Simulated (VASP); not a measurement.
# Lu (Im-3m) in VASP: a series of runs

Lu is run at these levels: PBE; tasks: single point.

Everything below comes from runs of VASP 6.6.1. Logs are shortened: lines on timing, memory, paths and dates and some standing lists are left out, and cuts for length are marked.

**1. The cell of the first run**

Symmetry: Im-3m, No. 229, cubic system. The conventional cell has a = 3.926 Å, b = 3.926 Å, c = 3.926 Å, α = 90.00°, β = 90.00°, γ = 90.00°. Within 4.5 Å of Lu (site symmetry m-3m) lie 14 Lu at 3.40 to 3.93 Å.

**2. Single point, PBE (volume scaled by 1.02)**

Contents of INCAR:

```
PREC = Accurate
ENCUT = 520
EDIFF = 1E-7
ISMEAR = -1
SIGMA = 0.08
LREAL = False
LASPH = True
NELM = 80
ALGO = Normal
ISIF = 2
LWAVE = False
LCHARG = False
GGA = PE
NBANDS = 18
```

Contents of KPOINTS:

```
Automatic mesh
0
Gamma
  15 15 15
```

Contents of POSCAR:

```
Lu
1.0
   -1.9628797460      1.9628797460      1.9628797460
    1.9628797460     -1.9628797460      1.9628797460
    1.9628797460      1.9628797460     -1.9628797460
Lu
1
Direct
    0.0000000000      0.0000000000      0.0000000000
```

Potentials or basis: VASP PAW PBE potentials, release 64 (Lu).

On the command line:

```
$ cat potpaw_PBE.64/Lu/POTCAR > POTCAR
$ mpirun -np 1 vasp_std > vasp.out
```

OUTCAR:

```text
PREC = Accurate
   ENCUT = 520
   EDIFF = 1E-7
   ISMEAR = -1
   LREAL = False
   LASPH = True
   NELM = 80
   ISIF = 2
   GGA = PE

 ion  position               nearest neighbor table
   1  0.000  0.000  0.000-

  LATTYP: Found a body centered cubic cell.
 ALAT       =     3.9257594920

  Lattice vectors:

 A1 = (  -1.9628797460,   1.9628797460,   1.9628797460)
 A2 = (   1.9628797460,  -1.9628797460,   1.9628797460)
 A3 = (   1.9628797460,   1.9628797460,  -1.9628797460)

Analysis of symmetry for initial positions (statically):
=====================================================================
 Subroutine PRICEL returns:
 Original cell was already a primitive cell.

 Routine SETGRP: Setting up the symmetry group for a
 body centered cubic supercell.

 Subroutine GETGRP returns: Found 48 space group operations
 (whereof 48 operations were pure point group operations)
 out of a pool of 48 trial point group operations.

The static configuration has the point symmetry O_h .

Analysis of symmetry for dynamics (positions and initial velocities):
=====================================================================
 Subroutine PRICEL returns:
 Original cell was already a primitive cell.

 Routine SETGRP: Setting up the symmetry group for a
 body centered cubic supercell.

 Subroutine GETGRP returns: Found 48 space group operations
 (whereof 48 operations were pure point group operations)
 out of a pool of 48 trial point group operations.

The dynamic configuration has the point symmetry O_h .

 Subroutine INISYM returns: Found 48 space group operations
 (whereof 48 operations are pure point group operations),
 and found     1 'primitive' translations

----------------------------------------------------------------------------------------

                                     Primitive cell

  volume of cell :      30.2511

  direct lattice vectors                    reciprocal lattice vectors
    -1.962879746  1.962879746  1.962879746     0.000000000  0.254727780  0.254727780
     1.962879746 -1.962879746  1.962879746     0.254727780  0.000000000  0.254727780
     1.962879746  1.962879746 -1.962879746     0.254727780  0.254727780  0.000000000

  length of vectors
     3.399807449  3.399807449  3.399807449     0.360239481  0.360239481  0.360239481
[... 66 lines left out ...]
   ions per type =               1
   NGX,Y,Z   is equivalent  to a cutoff of  13.69, 13.69, 13.69 a.u.
   NGXF,Y,Z  is equivalent  to a cutoff of  27.38, 27.38, 27.38 a.u.
 SYSTEM =  unknown system
   PREC   = accura    normal or accurate (medium, high low for compatibility)
   ISTART =      0    job   : 0-new  1-cont  2-samecut
   ICHARG =      2    charge: 1-file 2-atom 10-const
   ISPIN  =      1    spin polarized calculation?
   LNONCOLLINEAR =      F non collinear calculations
   LSORBIT =      F    spin-orbit coupling
   LASPH  =      T    aspherical Exc in radial PAW
   ENCUT  =  520.0 eV  38.22 Ry    6.18 a.u.   6.32  6.32  6.32*2*pi/ulx,y,z
   NELM   =     80;   NELMIN=  2; NELMDL= -5     # of ELM steps
   EDIFF  = 0.1E-06   stopping-criterion for ELM
   LREAL  =      F    real-space projection
   EDIFFG = 0.1E-05   stopping-criterion for IOM
   NSW    =      0    number of steps for IOM
   IBRION =     -1    ionic relax: 0-MD 1-quasi-New 2-CG
   NFREE  =      0    steps in history (QN), initial steepest desc. (CG)
   ISIF   =      2    stress and relaxation
   ISYM   =      2    0-nonsym 1-usesym 2-fastsym
   POTIM  = 0.5000    time-step for ionic-motion
   TEBEG  =    0.0;   TEEND  =   0.0 temperature during run
   PSTRESS=    0.0 pullay stress
   NELECT =      25.0000    total number of electrons
   NUPDOWN=      -1.0000    fix difference up-down
   EMIN   =  10.00;   EMAX   =-10.00  energy-range for DOS
   EFERMI =   0.00;   METHOD = LEGACY
   ISMEAR =    -1;   SIGMA  =   0.08  broadening in eV -4-tet -1-fermi 0-gaus
   EFERMI_NEDOS =   21; number of points for ismear=-14 and -15
   IALGO  =     38    algorithm
   IMIX   =      4    mixing-type and parameters
     AMIX     =   0.40;   BMIX     =  1.00
     AMIX_MAG =   1.60;   BMIX_MAG =  1.00
  volume/ion in A,a.u.               =      30.25       204.14
  Fermi-wavevector in a.u.,A,eV,Ry     =   1.536295  2.903176 32.112481  2.360201
  Thomas-Fermi vector in A             =   2.642963
   LORBIT       =      0    0 simple, 1 ext, 2 COOP (PROOUT), +10 PAW based schemes
   GGA     = PE    functional components
   LHFCALC =     F    Hartree Fock is set to
   AEXX    =    0.0000 exact exchange contribution
   IVDW    =     0    specifies the selected vdW correction
   LEPSILON=     F    determine dielectric tensor
   LRPA    =     F    only Hartree local field effects (RPA)
 non-spin polarized calculation
  energy-cutoff  :      520.00
  volume of cell :       30.25
 maximum number of plane-waves:       836
 NGX is ok and might be reduce to    28
   NGX = 13   NGY = 13   NGZ = 13

 number of electron      25.0000003 magnetization

 Free energy of the ion-electron system (eV)
  ---------------------------------------------------
  ext. energy  EPLUGINS =         0.00000000
  ---------------------------------------------------
  free energy    TOTEN  =        -4.40321486 eV

  energy without entropy =       -4.35533958  energy(sigma->0) =       -4.37927722

 E-fermi :   2.2196     XC(G=0): -10.4937

 val. band max:        2.2195303265   @ k =   0.4000   0.2000   0.0000
 cond. band min:       2.2310687683   @ k =   0.3333   0.1333   0.1333
 fundamental gap:      0.0115384418
 Fermi energy:         2.2195753646

 k-point     1 :       0.0000    0.0000    0.0000
  band No.  band energies     occupation
      1     -54.2652      2.00000
      2     -24.7038      2.00000
      3     -24.7038      2.00000
      4     -24.7038      2.00000
      5      -3.8334      2.00000
      6      -3.0061      2.00000
[... 481 lines left out ...]
      5      -2.9927      2.00000
      6      -2.9836      2.00000
[... 10 lines left out ...]
     17       8.8694      0.00000
     18       9.8203      0.00000

 [... further k-points ...]
[... 5 lines left out ...]
  --------------------------------------------------------------------------------------
  -------------------------------------------------------------------------------------
  Total       -0.1347799     -0.1347799     -0.1347799      0.0000000      0.0000000      0.0000000
  in kB       -7.1382994     -7.1382994     -7.1382994      0.0000000      0.0000000      0.0000000
  external PRESSURE =      -7.1382994 kB  Pullay stress =       0.0000000 kB

 VOLUME and BASIS-vectors are now :
 -----------------------------------------------------------------------------
  energy-cutoff  :      520.00
  volume of cell :       30.25
      direct lattice vectors                 reciprocal lattice vectors
    -1.962879746  1.962879746  1.962879746     0.000000000  0.254727780  0.254727780
     1.962879746 -1.962879746  1.962879746     0.254727780  0.000000000  0.254727780
     1.962879746  1.962879746 -1.962879746     0.254727780  0.254727780  0.000000000

 POSITION                                       TOTAL-FORCE (eV/Angst)
 -----------------------------------------------------------------------------------
      0.00000      0.00000      0.00000         0.000000     -0.000000      0.000000
 -----------------------------------------------------------------------------------
    total drift:                                0.000000      0.000000      0.000000

  FREE ENERGIE OF THE ION-ELECTRON SYSTEM (eV)
  ---------------------------------------------------
  free  energy   TOTEN  =        -4.4032148593 eV

  energy  without entropy=       -4.3553395759  energy(sigma->0) =       -4.37927722
```

stdout:

```text
POSCAR found type information on POSCAR Lu
 POSCAR found :  1 types and       1 ions
 scaLAPACK will be used
 LDA part: xc-table for (Slater+PW92), standard interpolation
 POSCAR, INCAR and KPOINTS ok, starting setup
 FFT: planning ... GRIDC
 FFT: planning ... GRID_SOFT
 FFT: planning ... GRID
 WAVECAR not read
 entering main loop
```

Wall time 1.9 min (1 thread of AMD EPYC 7R13, shared host); peak memory 0.19 GiB.

What came out:

```yaml
Free_energy: -4.4032 eV
Pressure: -0.7 GPa
```

Levels at points of the mesh, in eV from the Fermi level:
```tsv
k point	band 8	band 9	band 10	band 11	band 12	band 13	band 14	band 15	band 16	band 17
(0.00, 0.00, 0.00)	-5.23	-5.14	-5.14	-5.14	-5.12	2.09	2.09	2.09	4.24	4.24
```

Caveat: spin-orbit coupling is left out, which moves the levels of the heavy elements.

**3. Single point, PBE (volume scaled by 1.06)**

Contents of INCAR:

```
SYSTEM = Lu
PREC     = Accurate       ! precision mode
ENCUT    = 520            ! plane-wave cutoff, eV
EDIFF    = 1E-6           ! SCF threshold, eV
ISMEAR   = -1             ! smearing method
SIGMA    = 0.08           ! smearing width, eV
LREAL    = .False.        ! projectors in reciprocal space
LASPH    = .True.         ! aspherical terms in the spheres
NELM     = 80             ! most SCF steps
ALGO     = Normal         ! electronic algorithm
ISIF     = 2              ! what is computed and relaxed
LWAVE    = .False.        ! write WAVECAR
LCHARG   = .False.        ! write CHGCAR
GGA      = PE             ! functional
NBANDS   = 18             ! bands
```

Contents of KPOINTS:

```
Automatic mesh
0
Gamma
  15 15 15
  0 0 0
```

Contents of POSCAR:

```
Lu
1.0
   -1.9882100203      1.9882100203      1.9882100203
    1.9882100203     -1.9882100203      1.9882100203
    1.9882100203      1.9882100203     -1.9882100203
Lu
1
Direct
    0.0000000000      0.0000000000      0.0000000000
```

Potentials or basis: VASP PAW PBE potentials, release 64 (Lu).

On the command line:

```
$ cat potpaw_PBE.64/Lu/POTCAR > POTCAR
$ mpirun -np 1 vasp_std > vasp.out
```

OUTCAR:

```text
SYSTEM = Lu
   PREC = Accurate
   ENCUT = 520
   EDIFF = 1E-6
   ISMEAR = -1
   LREAL = .False.
   LASPH = .True.
   NELM = 80
   ISIF = 2
   GGA = PE

 ion  position               nearest neighbor table
   1  0.000  0.000  0.000-

  LATTYP: Found a body centered cubic cell.
 ALAT       =     3.9764200406

  Lattice vectors:

 A1 = (  -1.9882100203,   1.9882100203,   1.9882100203)
 A2 = (   1.9882100203,  -1.9882100203,   1.9882100203)
 A3 = (   1.9882100203,   1.9882100203,  -1.9882100203)

Analysis of symmetry for initial positions (statically):
=====================================================================
 Subroutine PRICEL returns:
 Original cell was already a primitive cell.

 Routine SETGRP: Setting up the symmetry group for a
 body centered cubic supercell.

 Subroutine GETGRP returns: Found 48 space group operations
 (whereof 48 operations were pure point group operations)
 out of a pool of 48 trial point group operations.

The static configuration has the point symmetry O_h .

Analysis of symmetry for dynamics (positions and initial velocities):
=====================================================================
 Subroutine PRICEL returns:
 Original cell was already a primitive cell.

 Routine SETGRP: Setting up the symmetry group for a
 body centered cubic supercell.

 Subroutine GETGRP returns: Found 48 space group operations
 (whereof 48 operations were pure point group operations)
 out of a pool of 48 trial point group operations.

The dynamic configuration has the point symmetry O_h .

 Subroutine INISYM returns: Found 48 space group operations
 (whereof 48 operations are pure point group operations),
 and found     1 'primitive' translations

----------------------------------------------------------------------------------------

                                     Primitive cell

  volume of cell :      31.4374

  direct lattice vectors                    reciprocal lattice vectors
    -1.988210020  1.988210020  1.988210020     0.000000000  0.251482487  0.251482487
     1.988210020 -1.988210020  1.988210020     0.251482487  0.000000000  0.251482487
     1.988210020  1.988210020 -1.988210020     0.251482487  0.251482487  0.000000000

  length of vectors
     3.443680771  3.443680771  3.443680771     0.355649943  0.355649943  0.355649943

  position of ions in fractional coordinates (direct lattice)
     0.000000000  0.000000000  0.000000000

  ion indices of the primitive-cell ions
   primitive index   ion index
                 1           1

----------------------------------------------------------------------------------------

 KPOINTS: Automatic mesh

Automatic generation of k-mesh.
 Grid dimensions read from file:
 generate k-points for:   15   15   15

 Generating k-lattice:

  Cartesian coordinates                     Fractional coordinates (reciprocal lattice)
     0.000000000  0.016765499  0.016765499     0.066666667  0.000000000  0.000000000
     0.016765499  0.000000000  0.016765499     0.000000000  0.066666667  0.000000000
     0.016765499  0.016765499  0.000000000     0.000000000  0.000000000  0.066666667

  Length of vectors
     0.023709996  0.023709996  0.023709996

  Shift w.r.t. Gamma in fractional coordinates (k-lattice)
     0.000000000  0.000000000  0.000000000

 Subroutine IBZKPT returns following result:
 ===========================================

 Found    120 irreducible k-points:

 Following reciprocal coordinates:
            Coordinates               Weight
  0.000000  0.000000  0.000000      1.000000
  0.066667  0.000000  0.000000     12.000000
  0.133333  0.000000  0.000000     12.000000
  0.200000  0.000000  0.000000     12.000000
  0.266667  0.000000  0.000000     12.000000
  0.333333  0.000000  0.000000     12.000000
[... 16 lines left out ...]
  0.333333  0.200000  0.000000     48.000000
  0.400000  0.200000  0.000000     24.000000
 [... further k-points ...]
   k-points           NKPTS =    120   k-points in BZ     NKDIM =    120   number of bands    NBANDS=     18
   number of dos      NEDOS =    301   number of ions     NIONS =      1
   total plane-waves  NPLWV =  21952
   dimension x,y,z NGX =    28 NGY =   28 NGZ =   28
   dimension x,y,z NGXF=    56 NGYF=   56 NGZF=   56
   ions per type =               1
   NGX,Y,Z   is equivalent  to a cutoff of  13.52, 13.52, 13.52 a.u.
   NGXF,Y,Z  is equivalent  to a cutoff of  27.03, 27.03, 27.03 a.u.
 SYSTEM =  Lu
   PREC   = accura    normal or accurate (medium, high low for compatibility)
   ISTART =      0    job   : 0-new  1-cont  2-samecut
   ICHARG =      2    charge: 1-file 2-atom 10-const
   ISPIN  =      1    spin polarized calculation?
   LNONCOLLINEAR =      F non collinear calculations
   LSORBIT =      F    spin-orbit coupling
   LASPH  =      T    aspherical Exc in radial PAW
   ENCUT  =  520.0 eV  38.22 Ry    6.18 a.u.   6.40  6.40  6.40*2*pi/ulx,y,z
   NELM   =     80;   NELMIN=  2; NELMDL= -5     # of ELM steps
   EDIFF  = 0.1E-05   stopping-criterion for ELM
   LREAL  =      F    real-space projection
   EDIFFG = 0.1E-04   stopping-criterion for IOM
   NSW    =      0    number of steps for IOM
   IBRION =     -1    ionic relax: 0-MD 1-quasi-New 2-CG
   NFREE  =      0    steps in history (QN), initial steepest desc. (CG)
   ISIF   =      2    stress and relaxation
   ISYM   =      2    0-nonsym 1-usesym 2-fastsym
   POTIM  = 0.5000    time-step for ionic-motion
   TEBEG  =    0.0;   TEEND  =   0.0 temperature during run
   PSTRESS=    0.0 pullay stress
   NELECT =      25.0000    total number of electrons
   NUPDOWN=      -1.0000    fix difference up-down
   EMIN   =  10.00;   EMAX   =-10.00  energy-range for DOS
   EFERMI =   0.00;   METHOD = LEGACY
   ISMEAR =    -1;   SIGMA  =   0.08  broadening in eV -4-tet -1-fermi 0-gaus
   EFERMI_NEDOS =   21; number of points for ismear=-14 and -15
   IALGO  =     38    algorithm
   IMIX   =      4    mixing-type and parameters
     AMIX     =   0.40;   BMIX     =  1.00
     AMIX_MAG =   1.60;   BMIX_MAG =  1.00
  volume/ion in A,a.u.               =      31.44       212.15
  Fermi-wavevector in a.u.,A,eV,Ry     =   1.516722  2.866188 31.299452  2.300445
  Thomas-Fermi vector in A             =   2.626073
   LORBIT       =      0    0 simple, 1 ext, 2 COOP (PROOUT), +10 PAW based schemes
   GGA     = PE    functional components
   LHFCALC =     F    Hartree Fock is set to
   AEXX    =    0.0000 exact exchange contribution
   IVDW    =     0    specifies the selected vdW correction
   LEPSILON=     F    determine dielectric tensor
   LRPA    =     F    only Hartree local field effects (RPA)
 non-spin polarized calculation
  energy-cutoff  :      520.00
  volume of cell :       31.44
 maximum number of plane-waves:       887
 NGX is ok and might be reduce to    28
   NGX = 13   NGY = 13   NGZ = 13

 number of electron      25.0000010 magnetization

 Free energy of the ion-electron system (eV)
  ---------------------------------------------------
  ext. energy  EPLUGINS =         0.00000000
  ---------------------------------------------------
  free energy    TOTEN  =        -4.39276468 eV

  energy without entropy =       -4.34351958  energy(sigma->0) =       -4.36814213

 E-fermi :   2.0637     XC(G=0): -10.3167

 val. band max:        2.0618391604   @ k =  -0.3333   0.4667   0.0667
 cond. band min:       2.1034304976   @ k =   0.2667   0.2667   0.0667
 fundamental gap:      0.0415913373
 Fermi energy:         2.0636582123

 k-point     1 :       0.0000    0.0000    0.0000
  band No.  band energies     occupation
      1     -54.5123      2.00000
      2     -24.9687      2.00000
      3     -24.9687      2.00000
      4     -24.9687      2.00000
      5      -3.8792      2.00000
      6      -3.2317      2.00000
[... 10 lines left out ...]
     17       6.1837      0.00000
     18      13.3502      0.00000

 k-point     2 :       0.0667    0.0000    0.0000
  band No.  band energies     occupation
      1     -54.5114      2.00000
      2     -24.9857      2.00000
      3     -24.9742      2.00000
      4     -24.9686      2.00000
      5      -3.7589      2.00000
      6      -3.2307      2.00000
[... 10 lines left out ...]
     17       6.1833      0.00000
     18      13.4664      0.00000
[... 442 lines left out ...]
 k-point    24 :       0.4000    0.2000    0.0000
  band No.  band energies     occupation
      1     -54.4883      2.00000
      2     -25.3022      2.00000
      3     -25.1464      2.00000
      4     -25.0063      2.00000
      5      -3.2203      2.00000
      6      -3.2112      2.00000
[... 10 lines left out ...]
     17       8.3912      0.00000
     18       9.3658      0.00000

 [... further k-points ...]
[... 5 lines left out ...]
  --------------------------------------------------------------------------------------
  -------------------------------------------------------------------------------------
  Total       -0.4012243     -0.4012243     -0.4012243     -0.0000000      0.0000000     -0.0000000
  in kB      -20.4480096    -20.4480096    -20.4480096     -0.0000000      0.0000000     -0.0000000
  external PRESSURE =     -20.4480096 kB  Pullay stress =       0.0000000 kB

 VOLUME and BASIS-vectors are now :
 -----------------------------------------------------------------------------
  energy-cutoff  :      520.00
  volume of cell :       31.44
      direct lattice vectors                 reciprocal lattice vectors
    -1.988210020  1.988210020  1.988210020     0.000000000  0.251482487  0.251482487
     1.988210020 -1.988210020  1.988210020     0.251482487  0.000000000  0.251482487
     1.988210020  1.988210020 -1.988210020     0.251482487  0.251482487  0.000000000

 POSITION                                       TOTAL-FORCE (eV/Angst)
 -----------------------------------------------------------------------------------
      0.00000      0.00000      0.00000         0.000000     -0.000000      0.000000
 -----------------------------------------------------------------------------------
    total drift:                                0.000000     -0.000000      0.000000

  FREE ENERGIE OF THE ION-ELECTRON SYSTEM (eV)
  ---------------------------------------------------
  free  energy   TOTEN  =        -4.3927646804 eV

  energy  without entropy=       -4.3435195824  energy(sigma->0) =       -4.36814213
```

Wall time 85 s (1 thread of AMD EPYC 7R13, shared host); peak memory 0.19 GiB.

What came out:

* Free energy: -4.3928 eV
* Pressure: -2.0 GPa

Caveat: spin-orbit coupling is left out, which moves the levels of the heavy elements.
